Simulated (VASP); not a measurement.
# H20CO9 in VASP: a series of runs, part 2 of 2

VASP 6.6.1. Earlier steps stand in the parts before.

**3. Single point, PBE**

Input file INCAR:

```
  ALGO = Normal
  EDIFF = 1E-6
  ENCUT = 520
  GGA = PE
  GGA_COMPAT = False
  ISIF = 2
  ISMEAR = -1
  LASPH = True
  LCHARG = False
  LREAL = False
  LWAVE = False
  NBANDS = 60
  NELM = 120
  PREC = Accurate
  SIGMA = 0.02
```

Input file KPOINTS:

```
k-points
0
Gamma
  1 1 1
```

Input file POSCAR:

```
H20CO9
1.0
    6.7459970000      0.0000000000      0.0000000000
    0.0000000000      6.7459970000      0.0000000000
    0.0000000000      0.0000000000      6.7459970000
O H C
9 20 1
Direct
    0.4696118305      0.3969168679      0.7275722180
    0.6112958544      0.6337387935      0.0773051040
    0.0122887692      0.4809074181      0.7562262480
    0.4135341299      0.7031280921      0.4398608538
    0.7448120715     -0.0010672996      0.1794842186
    1.1187523505      1.0371187535      0.4416841573
   -0.0142158379      0.5156391264      0.2417878336
    0.7614886280      0.1540172639      0.7353546110
    0.1249333494     -0.1567003365     -0.0063593269
    0.4597837799      0.4887046348      0.6047141735
    0.3327306549      0.3573378405      0.7425588834
    0.6664248442      0.7687670184      0.0986510963
    0.6038247571      0.6206050788     -0.0631337369
   -0.0029498975      0.4888380472      0.6126596261
   -0.0073673321      0.3467982568      0.7921734919
    0.4498519641      0.6947379313      0.2954196392
    0.5095466245      0.7997483545      0.4966797347
    0.8657430473     -0.0011710649      0.2563742617
    0.8028020173      0.0144826628      0.0405129145
    1.2052036193      1.0868815981      0.3438928301
    1.1800776075      0.9008305222      0.4637120354
    0.0226504696      0.6479694551      0.1821969384
   -0.1248295841      0.4797511769      0.1582864623
    0.6570711490      0.2516751786      0.7377560352
    0.8077382780      0.1302105530      0.6063151229
    0.1718352380      0.0141417199     -0.2386155820
    0.1210495647     -0.2898014926     -0.0668248148
    0.3406464604      0.0188556265     -0.0181292698
    0.3673289508     -0.1799141031     -0.2029796337
    0.2691522098     -0.0761340392     -0.1313074998
```

Potentials or basis: VASP PAW PBE potentials, release 64 (O, H, C).

Launch:

```sh
$ cat potpaw_PBE.64/O/POTCAR potpaw_PBE.64/H/POTCAR potpaw_PBE.64/C/POTCAR > POTCAR
$ mpirun -np 1 vasp_gam > vasp.out
```

OUTCAR:

```text
EDIFF = 1E-6
   ENCUT = 520
   GGA = PE
   ISIF = 2
   ISMEAR = -1
   LASPH = True
   LREAL = False
   NELM = 120
   PREC = Accurate

 ion  position               nearest neighbor table
   1  0.470  0.397  0.728-  11 0.97  10 1.04
   2  0.611  0.634  0.077-  13 0.95  12 0.99
   3  0.012  0.481  0.756-  15 0.95  14 0.98
   4  0.414  0.703  0.440-  17 1.00  16 1.01
   5  0.745  0.999  0.179-  18 0.97  19 1.02
   6  0.119  0.037  0.442-  20 0.94  21 1.02
   7  0.986  0.516  0.242-  23 0.97  22 1.01
   8  0.761  0.154  0.735-  25 0.94  24 0.96
   9  0.125  0.843  0.994-  27 0.99  30 1.40
  10  0.460  0.489  0.605-   1 1.04
  11  0.333  0.357  0.743-   1 0.97
  12  0.666  0.769  0.099-   2 0.99
  13  0.604  0.621  0.937-   2 0.95
  14  0.997  0.489  0.613-   3 0.98
  15  0.993  0.347  0.792-   3 0.95
[... 12 lines left out ...]
  28  0.341  0.019  0.982-  30 1.11
  29  0.367  0.820  0.797-  30 1.08
  30  0.269  0.924  0.869-  29 1.08  28 1.11  26 1.15   9 1.40

  LATTYP: Found a simple cubic cell.
 ALAT       =     6.7459970000

  Lattice vectors:

 A1 = (   6.7459970000,   0.0000000000,   0.0000000000)
 A2 = (   0.0000000000,   6.7459970000,   0.0000000000)
 A3 = (   0.0000000000,   0.0000000000,   6.7459970000)

Analysis of symmetry for initial positions (statically):
=====================================================================
 Subroutine PRICEL returns:
 Original cell was already a primitive cell.

 Routine SETGRP: Setting up the symmetry group for a
 simple cubic supercell.

 Subroutine GETGRP returns: Found  1 space group operations
 (whereof  1 operations were pure point group operations)
 out of a pool of 48 trial point group operations.

The static configuration has the point symmetry C_1 .

Analysis of symmetry for dynamics (positions and initial velocities):
=====================================================================
 Subroutine PRICEL returns:
 Original cell was already a primitive cell.

 Routine SETGRP: Setting up the symmetry group for a
 simple cubic supercell.

 Subroutine GETGRP returns: Found  1 space group operations
 (whereof  1 operations were pure point group operations)
 out of a pool of 48 trial point group operations.

The dynamic configuration has the point symmetry C_1 .

 Subroutine INISYM returns: Found  1 space group operations
 (whereof  1 operations are pure point group operations),
 and found     1 'primitive' translations

----------------------------------------------------------------------------------------

                                     Primitive cell

  volume of cell :     307.0000

  direct lattice vectors                    reciprocal lattice vectors
     6.745997000  0.000000000  0.000000000     0.148236058  0.000000000  0.000000000
     0.000000000  6.745997000  0.000000000     0.000000000  0.148236058  0.000000000
     0.000000000  0.000000000  6.745997000     0.000000000  0.000000000  0.148236058

  length of vectors
     6.745997000  6.745997000  6.745997000     0.148236058  0.148236058  0.148236058

  position of ions in fractional coordinates (direct lattice)
     0.469611830  0.396916868  0.727572218
     0.611295854  0.633738794  0.077305104
     0.012288769  0.480907418  0.756226248
     0.413534130  0.703128092  0.439860854
     0.744812072  0.998932700  0.179484219
     0.118752351  0.037118754  0.441684157
[... 22 lines left out ...]
     0.367328951  0.820085897  0.797020366
     0.269152210  0.923865961  0.868692500

  ion indices of the primitive-cell ions
   primitive index   ion index
                 1           1
                 2           2
                 3           3
                 4           4
                 5           5
                 6           6
[... 22 lines left out ...]
                29          29
                30          30

----------------------------------------------------------------------------------------

 KPOINTS: k-points

Automatic generation of k-mesh.
 Grid dimensions read from file:
 generate k-points for:    1    1    1

 Generating k-lattice:

  Cartesian coordinates                     Fractional coordinates (reciprocal lattice)
     0.148236058  0.000000000  0.000000000     1.000000000  0.000000000  0.000000000
     0.000000000  0.148236058  0.000000000     0.000000000  1.000000000  0.000000000
     0.000000000  0.000000000  0.148236058     0.000000000  0.000000000  1.000000000

  Length of vectors
     0.148236058  0.148236058  0.148236058

  Shift w.r.t. Gamma in fractional coordinates (k-lattice)
     0.000000000  0.000000000  0.000000000

 Subroutine IBZKPT returns following result:
 ===========================================

 Found      1 irreducible k-points:

 Following reciprocal coordinates:
            Coordinates               Weight
  0.000000  0.000000  0.000000      1.000000
   k-points           NKPTS =      1   k-points in BZ     NKDIM =      1   number of bands    NBANDS=     60
   number of dos      NEDOS =    301   number of ions     NIONS =     30
   total plane-waves  NPLWV = 125000
   dimension x,y,z NGX =    50 NGY =   50 NGZ =   50
   dimension x,y,z NGXF=   100 NGYF=  100 NGZF=  100
   ions per type =               9  20   1
   NGX,Y,Z   is equivalent  to a cutoff of  12.32, 12.32, 12.32 a.u.
   NGXF,Y,Z  is equivalent  to a cutoff of  24.64, 24.64, 24.64 a.u.
 SYSTEM =  unknown system
   PREC   = accura    normal or accurate (medium, high low for compatibility)
   ISTART =      0    job   : 0-new  1-cont  2-samecut
   ICHARG =      2    charge: 1-file 2-atom 10-const
   ISPIN  =      1    spin polarized calculation?
   LNONCOLLINEAR =      F non collinear calculations
   LSORBIT =      F    spin-orbit coupling
   LASPH  =      T    aspherical Exc in radial PAW
   ENCUT  =  520.0 eV  38.22 Ry    6.18 a.u.  12.54 12.54 12.54*2*pi/ulx,y,z
   NELM   =    120;   NELMIN=  2; NELMDL= -5     # of ELM steps
   EDIFF  = 0.1E-05   stopping-criterion for ELM
   LREAL  =      F    real-space projection
   EDIFFG = 0.1E-04   stopping-criterion for IOM
   NSW    =      0    number of steps for IOM
   IBRION =     -1    ionic relax: 0-MD 1-quasi-New 2-CG
   NFREE  =      0    steps in history (QN), initial steepest desc. (CG)
   ISIF   =      2    stress and relaxation
   ISYM   =      2    0-nonsym 1-usesym 2-fastsym
   POTIM  = 0.5000    time-step for ionic-motion
   TEBEG  =    0.0;   TEEND  =   0.0 temperature during run
   PSTRESS=    0.0 pullay stress
   NELECT =      78.0000    total number of electrons
   NUPDOWN=      -1.0000    fix difference up-down
   EMIN   =  10.00;   EMAX   =-10.00  energy-range for DOS
   EFERMI =   0.00;   METHOD = LEGACY
   ISMEAR =    -1;   SIGMA  =   0.02  broadening in eV -4-tet -1-fermi 0-gaus
   EFERMI_NEDOS =   21; number of points for ismear=-14 and -15
   IALGO  =     38    algorithm
   IMIX   =      4    mixing-type and parameters
     AMIX     =   0.40;   BMIX     =  1.00
     AMIX_MAG =   1.60;   BMIX_MAG =  1.00
  volume/ion in A,a.u.               =      10.23        69.06
  Fermi-wavevector in a.u.,A,eV,Ry     =   1.036876  1.959412 14.627789  1.075112
  Thomas-Fermi vector in A             =   2.171288
   LORBIT       =      0    0 simple, 1 ext, 2 COOP (PROOUT), +10 PAW based schemes
   GGA     = PE    functional components
   LHFCALC =     F    Hartree Fock is set to
   AEXX    =    0.0000 exact exchange contribution
   IVDW    =     0    specifies the selected vdW correction
   LEPSILON=     F    determine dielectric tensor
   LRPA    =     F    only Hartree local field effects (RPA)
 non-spin polarized calculation
  energy-cutoff  :      520.00
  volume of cell :      307.00
 maximum number of plane-waves:      4145
 NGX is ok and might be reduce to    50

 number of electron      78.0000003 magnetization

 Free energy of the ion-electron system (eV)
  ---------------------------------------------------
  ext. energy  EPLUGINS =         0.00000000
  ---------------------------------------------------
  free energy    TOTEN  =      -145.82394707 eV

  energy without entropy =     -145.82394707  energy(sigma->0) =     -145.82394707

 E-fermi :  -2.5465     XC(G=0):  -6.7393

 val. band max:       -3.0239735624   @ k =   0.0000   0.0000   0.0000
 cond. band min:       0.9877895018   @ k =   0.0000   0.0000   0.0000
 fundamental gap:      4.0117630642
 Fermi energy:        -2.5464683545

 k-point     1 :       0.0000    0.0000    0.0000
  band No.  band energies     occupation
      1     -22.9347      2.00000
      2     -22.6422      2.00000
      3     -22.4123      2.00000
      4     -22.3657      2.00000
      5     -22.2186      2.00000
      6     -22.1267      2.00000
[... 43 lines left out ...]
     50       6.2818      0.00000
     51       6.3997      0.00000
 [bands above 51 left out]

------------------------ aborting loop because EDIFF is reached ----------------------------------------

  FORCE on cell =-STRESS in cart. coord.  units (eV):
  Direction    XX          YY          ZZ          XY          YZ          ZX
  --------------------------------------------------------------------------------------
  -------------------------------------------------------------------------------------
  Total        4.2745312      2.0302934      0.7554498      3.6945423     -1.3528692     -1.9298330
  in kB       22.3080004     10.5957315      3.9425550     19.2811436     -7.0603782    -10.0714470
  external PRESSURE =      12.2820956 kB  Pullay stress =       0.0000000 kB

 VOLUME and BASIS-vectors are now :
 -----------------------------------------------------------------------------
  energy-cutoff  :      520.00
  volume of cell :      307.00
      direct lattice vectors                 reciprocal lattice vectors
     6.745997000  0.000000000  0.000000000     0.148236058  0.000000000  0.000000000
     0.000000000  6.745997000  0.000000000     0.000000000  0.148236058  0.000000000
     0.000000000  0.000000000  6.745997000     0.000000000  0.000000000  0.148236058

 POSITION                                       TOTAL-FORCE (eV/Angst)
 -----------------------------------------------------------------------------------
      3.16800      2.67760      4.90820        -0.075012      1.611122     -1.677653
      4.12380      4.27520      0.52150         0.067611      0.424363      1.009983
      0.08290      3.24420      5.10150         0.890228      1.958102     -0.405370
      2.78970      4.74330      2.96730         0.623837      0.701535     -0.040223
      5.02450      6.73880      1.21080         0.340730      0.160331     -2.081357
      0.80110      0.25040      2.97960        -0.537150     -2.145448      1.052840
[... 22 lines left out ...]
      2.47800      5.53230      5.37670         0.281810     -0.355225     -0.104951
      1.81570      6.23240      5.86020        -1.032461      3.671885      0.291306
 -----------------------------------------------------------------------------------
    total drift:                               -0.000569      0.000704     -0.000464

  FREE ENERGIE OF THE ION-ELECTRON SYSTEM (eV)
  ---------------------------------------------------
  free  energy   TOTEN  =      -145.8239470732 eV

  energy  without entropy=     -145.8239470731  energy(sigma->0) =     -145.82394707
```

Wall time 80 s (1 thread of Intel Xeon 8259CL, shared host); peak memory 0.32 GiB.

What came out:

- Free energy: -145.8239 eV
- Pressure: 1.2 GPa
- Largest force: 3.825 eV/Å

Forces on the atoms (eV/Å):
```
O   -0.075  1.611 -1.678
O    0.068  0.424  1.010
O    0.890  1.958 -0.405
O    0.624  0.702 -0.040
O    0.341  0.160 -2.081
O   -0.537 -2.145  1.053
O    0.891  1.280 -0.164
O    1.005 -1.299  2.155
O   -0.931 -3.021  0.321
H    0.170 -0.856  1.186
H   -0.412 -0.126  0.270
H    0.104 -0.089  0.290
H   -0.365 -0.533 -1.073
H   -0.019 -0.137  0.027
H   -0.730 -1.554  0.200
H   -0.012 -0.315  0.551
H   -0.522 -0.572 -0.534
H    0.650 -0.056  0.662
H   -0.811  0.133  1.270
H    0.883  0.976 -1.267
H   -0.606  1.176 -0.206
H   -0.119 -1.218  0.847
H   -0.704 -0.116 -0.062
H   -1.087  0.743 -0.409
H    0.465 -0.117 -1.664
H    1.741 -0.420  0.344
H   -1.106 -0.270  0.437
H    0.956  0.365 -1.227
H    0.282 -0.355 -0.105
C   -1.032  3.672  0.291
```

Levels at points of the mesh, in eV from the Fermi level:
| k point | band 36 | band 37 | band 38 | band 39 | band 40 | band 41 | band 42 | band 43 |
| --- | --- | --- | --- | --- | --- | --- | --- | --- |
| (0.00, 0.00, 0.00) | -1.49 | -1.19 | -0.90 | -0.48 | 3.53 | 5.92 | 6.35 | 6.71 |

Caveat: the k points lie up to 0.93 Å⁻¹ apart, too coarse for converged energies, forces and pressures; the atoms stand as in a frame of molecular dynamics.
